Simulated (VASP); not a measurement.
# Co2B2Au (I4/mmm) in VASP: single point with r2SCAN

Aim: the single point of Co2B2Au with r2SCAN.

Everything below comes from runs of VASP 6.6.1. Logs are shortened: lines on timing, memory, paths and dates and some standing lists are left out, and cuts for length are marked.

## 1. The cell of the first run

It takes space group I4/mmm (No. 139, tetragonal). The conventional cell has a = 3.383 Å, b = 3.383 Å, c = 8.475 Å, α = 90.00°, β = 90.00°, γ = 90.00°. Au (site symmetry 4/mmm) has 10 B at 2.62 to 3.17 Å and 8 Co at 2.71 Å and 4 Au at 3.38 Å within 3.5 Å. Within 2.6 Å of Co (site symmetry -4m2) lie 4 B at 1.99 Å and 4 Co at 2.39 Å. Within 2.7 Å of B (site symmetry 4mm) lie 4 Co at 1.99 Å and 1 B at 2.13 Å and 4 Au at 2.62 Å.

## 2. Single point, r2SCAN

POSCAR reads:

```
Co2B2Au
1.0
    0.0000000000      3.3833960000      0.0000000000
    3.3833960000      0.0000000000      0.0000000000
    1.6916980000      1.6916980000     -4.2375420000
Au Co B
1 2 2
Direct
    0.0000000000      0.0000000000      0.0000000000
    0.7500000000      0.2500000000      0.5000000000
    0.2500000000      0.7500000000      0.5000000000
    0.3745000000      0.3745000000      0.2510000000
    0.6255000000      0.6255000000      0.7490000000
```

INCAR.step1 reads:

```
PREC     = Accurate       # precision mode
ENCUT    = 520            # plane-wave cutoff, eV
ISMEAR   = -1             # smearing method
SIGMA    = 0.1            # smearing width, eV
LREAL    = F              # projectors in reciprocal space
LASPH    = T              # aspherical terms in the spheres
NELM     = 100            # most SCF steps
NBANDS   = 26             # bands
GGA      = PE             # functional
ALGO     = Normal         # electronic algorithm
EDIFF    = 1E-4           # SCF threshold, eV
LWAVE    = T              # write WAVECAR
LCHARG   = F              # write CHGCAR
```

INCAR.step2 reads:

```
PREC     = Accurate       # precision mode
ENCUT    = 520            # plane-wave cutoff, eV
EDIFF    = 1E-7           # SCF threshold, eV
ISMEAR   = -1             # smearing method
SIGMA    = 0.1            # smearing width, eV
LREAL    = F              # projectors in reciprocal space
LASPH    = T              # aspherical terms in the spheres
NELM     = 100            # most SCF steps
ALGO     = Normal         # electronic algorithm
ISIF     = 2              # what is computed and relaxed
LWAVE    = F              # write WAVECAR
LCHARG   = F              # write CHGCAR
METAGGA  = R2SCAN         # meta-GGA
LMIXTAU  = T            
NBANDS   = 26             # bands
ISTART   = 1
```

KPOINTS reads:

```
Automatic mesh
0
Gamma
  11 11 11
```

Potentials or basis: VASP PAW PBE potentials, release 64 (Au, Co, B).

Launch:

```sh
cat potpaw_PBE.64/Au/POTCAR potpaw_PBE.64/Co/POTCAR potpaw_PBE.64/B/POTCAR > POTCAR
cp INCAR.step1 INCAR
mpirun -np 1 vasp_std > vasp.out
cp INCAR.step2 INCAR
mpirun -np 1 vasp_std > vasp.out
```

OUTCAR:

```text
PREC = Accurate
   ENCUT = 520
   EDIFF = 1E-7
   ISMEAR = -1
   LREAL = F
   LASPH = T
   NELM = 100
   ISIF = 2
   METAGGA = R2SCAN
   ISTART = 1

 ion  position               nearest neighbor table
   1  0.000  0.000  0.000-   4 2.62   5 2.62   5 2.62   5 2.62   4 2.62   4 2.62   5 2.62   4 2.62
                             3 2.71   2 2.71   3 2.71   2 2.71   2 2.71   3 2.71   3 2.71   2 2.71
   2  0.750  0.250  0.500-   4 1.99   5 1.99   5 1.99   4 1.99   3 2.39   3 2.39   3 2.39   3 2.39
                             1 2.71   1 2.71   1 2.71   1 2.71
   3  0.250  0.750  0.500-   4 1.99   5 1.99   5 1.99   4 1.99   2 2.39   2 2.39   2 2.39   2 2.39
                             1 2.71   1 2.71   1 2.71   1 2.71
   4  0.374  0.374  0.251-   3 1.99   2 1.99   2 1.99   3 1.99   5 2.13   1 2.62   1 2.62   1 2.62
                             1 2.62
   5  0.626  0.626  0.749-   3 1.99   2 1.99   2 1.99   3 1.99   4 2.13   1 2.62   1 2.62   1 2.62
                             1 2.62

  LATTYP: Found a body centered tetragonal cell.
 ALAT       =     3.3833960000
 C/A-ratio  =     2.5049045397

  Lattice vectors:

 A1 = (  -1.6916980000,   1.6916980000,   4.2375420000)
 A2 = (   1.6916980000,  -1.6916980000,   4.2375420000)
 A3 = (   1.6916980000,   1.6916980000,  -4.2375420000)

Analysis of symmetry for initial positions (statically):
=====================================================================
 Subroutine PRICEL returns:
 Original cell was already a primitive cell.

 Routine SETGRP: Setting up the symmetry group for a
 body centered tetragonal supercell.

 Subroutine GETGRP returns: Found 16 space group operations
 (whereof 16 operations were pure point group operations)
 out of a pool of 16 trial point group operations.

The static configuration has the point symmetry D_4h.

Analysis of symmetry for dynamics (positions and initial velocities):
=====================================================================
 Subroutine PRICEL returns:
 Original cell was already a primitive cell.

 Routine SETGRP: Setting up the symmetry group for a
 body centered tetragonal supercell.

 Subroutine GETGRP returns: Found 16 space group operations
 (whereof 16 operations were pure point group operations)
 out of a pool of 16 trial point group operations.

The dynamic configuration has the point symmetry D_4h.

 Subroutine INISYM returns: Found 16 space group operations
 (whereof 16 operations are pure point group operations),
 and found     1 'primitive' translations

[... 104 lines left out ...]
   IBRION =     -1    ionic relax: 0-MD 1-quasi-New 2-CG
   NFREE  =      0    steps in history (QN), initial steepest desc. (CG)
   ISIF   =      2    stress and relaxation
   ISYM   =      2    0-nonsym 1-usesym 2-fastsym
   POTIM  = 0.5000    time-step for ionic-motion
   TEBEG  =    0.0;   TEEND  =   0.0 temperature during run
   PSTRESS=    0.0 pullay stress
   NELECT =      35.0000    total number of electrons
   NUPDOWN=      -1.0000    fix difference up-down
   EMIN   =  10.00;   EMAX   =-10.00  energy-range for DOS
   EFERMI =   0.00;   METHOD = LEGACY
   ISMEAR =    -1;   SIGMA  =   0.10  broadening in eV -4-tet -1-fermi 0-gaus
   EFERMI_NEDOS =   21; number of points for ismear=-14 and -15
   IALGO  =     38    algorithm
   IMIX   =      4    mixing-type and parameters
     AMIX     =   0.40;   BMIX     =  1.00
     AMIX_MAG =   1.60;   BMIX_MAG =  1.00
  volume/ion in A,a.u.               =       9.70        65.47
  Fermi-wavevector in a.u.,A,eV,Ry     =   1.468332  2.774745 29.334148  2.155999
  Thomas-Fermi vector in A             =   2.583843
   LORBIT       =      0    0 simple, 1 ext, 2 COOP (PROOUT), +10 PAW based schemes
   METAGGA = R2SCAN    functional components
   LHFCALC =     F    Hartree Fock is set to
   AEXX    =    0.0000 exact exchange contribution
   IVDW    =     0    specifies the selected vdW correction
   LEPSILON=     F    determine dielectric tensor
   LRPA    =     F    only Hartree local field effects (RPA)
 non-spin polarized calculation
  energy-cutoff  :      520.00
  volume of cell :       48.51
 maximum number of plane-waves:      1324
 NGX is ok and might be reduce to    28
   NGX = 13   NGY = 13   NGZ = 19

 number of electron      34.9999991 magnetization

 Free energy of the ion-electron system (eV)
  ---------------------------------------------------
  ext. energy  EPLUGINS =         0.00000000
  ---------------------------------------------------
  free energy    TOTEN  =       -90.67837536 eV

  energy without entropy =      -90.56548072  energy(sigma->0) =      -90.62192804

 E-fermi :  10.0344     XC(G=0): -14.3920

 val. band max:       10.0340576976   @ k =  -0.2727   0.2727   0.0909
 cond. band min:      10.0415334290   @ k =  -0.0909  -0.0909   0.3636
 fundamental gap:      0.0074757314
 Fermi energy:        10.0343840658

 k-point     1 :       0.0000    0.0000    0.0000
  band No.  band energies     occupation
      1      -2.7044      2.00000
      2       2.3680      2.00000
      3       2.9128      2.00000
      4       4.3274      2.00000
      5       4.7801      2.00000
      6       4.7801      2.00000
[... 685 lines left out ...]
     25      20.8149      0.00000
     26      21.2780      0.00000

 [... further k-points ...]

------------------------ aborting loop because EDIFF is reached ----------------------------------------

  FORCE on cell =-STRESS in cart. coord.  units (eV):
  Direction    XX          YY          ZZ          XY          YZ          ZX
  --------------------------------------------------------------------------------------
  -------------------------------------------------------------------------------------
  Total        3.3503698      3.3503698      0.8557680      0.0000000     -0.0000000     -0.0000000
  in kB      110.6582137    110.6582137     28.2648663      0.0000000     -0.0000000     -0.0000000
  external PRESSURE =      83.1937645 kB  Pullay stress =       0.0000000 kB

 VOLUME and BASIS-vectors are now :
 -----------------------------------------------------------------------------
  energy-cutoff  :      520.00
  volume of cell :       48.51
      direct lattice vectors                 reciprocal lattice vectors
     0.000000000  3.383396000  0.000000000     0.000000000  0.295561028  0.117992931
     3.383396000  0.000000000  0.000000000     0.295561028  0.000000000  0.117992931
     1.691698000  1.691698000 -4.237542000     0.000000000  0.000000000 -0.235985862

 POSITION                                       TOTAL-FORCE (eV/Angst)
 -----------------------------------------------------------------------------------
      0.00000      0.00000      0.00000        -0.000000     -0.000000      0.000000
      1.69170      3.38340     -2.11877        -0.000000      0.000000      0.000000
      3.38340      1.69170     -2.11877         0.000000     -0.000000      0.000000
      1.69170      1.69170     -1.06362        -0.000000     -0.000000      0.308870
      3.38340      3.38340     -3.17392         0.000000      0.000000     -0.308870
 -----------------------------------------------------------------------------------
    total drift:                                0.000000      0.000000     -0.000000

  FREE ENERGIE OF THE ION-ELECTRON SYSTEM (eV)
  ---------------------------------------------------
  free  energy   TOTEN  =       -90.6783753598 eV

  energy  without entropy=      -90.5654807236  energy(sigma->0) =      -90.62192804
```

It took 6.5 min on 1 thread of Intel Xeon 6975P-C (Granite Rapids), shared host; peak memory 0.29 GiB.

Results:

```
Free energy            : -90.6784 eV
Pressure               : 8.3 GPa
Largest force          : 0.309 eV/Å
Band gap on the k mesh : zero (an odd number of electrons rules out a gap without spin polarisation)
```

Forces on the atoms (eV/Å):
```
Au   0.000  0.000  0.000
Co   0.000  0.000  0.000
Co   0.000  0.000  0.000
B    0.000  0.000  0.309
B    0.000  0.000 -0.309
```

Levels at points of the mesh, in eV from the Fermi level:
| k point | band 16 | band 17 | band 18 | band 19 | band 20 | band 21 |
| --- | --- | --- | --- | --- | --- | --- |
| (0.00, 0.00, 0.00) | -0.04 | 1.00 | 1.04 | 3.01 | 3.01 | 3.98 |

Caveat: the cell stands under pressure; the PAW data sets were made with another functional, which shifts forces and pressure a little; spin-orbit coupling is left out, which moves the levels of the heavy elements; the run has no spin polarisation. Spin polarisation is off, so any magnetic state and its effect on volume and gap are missing.
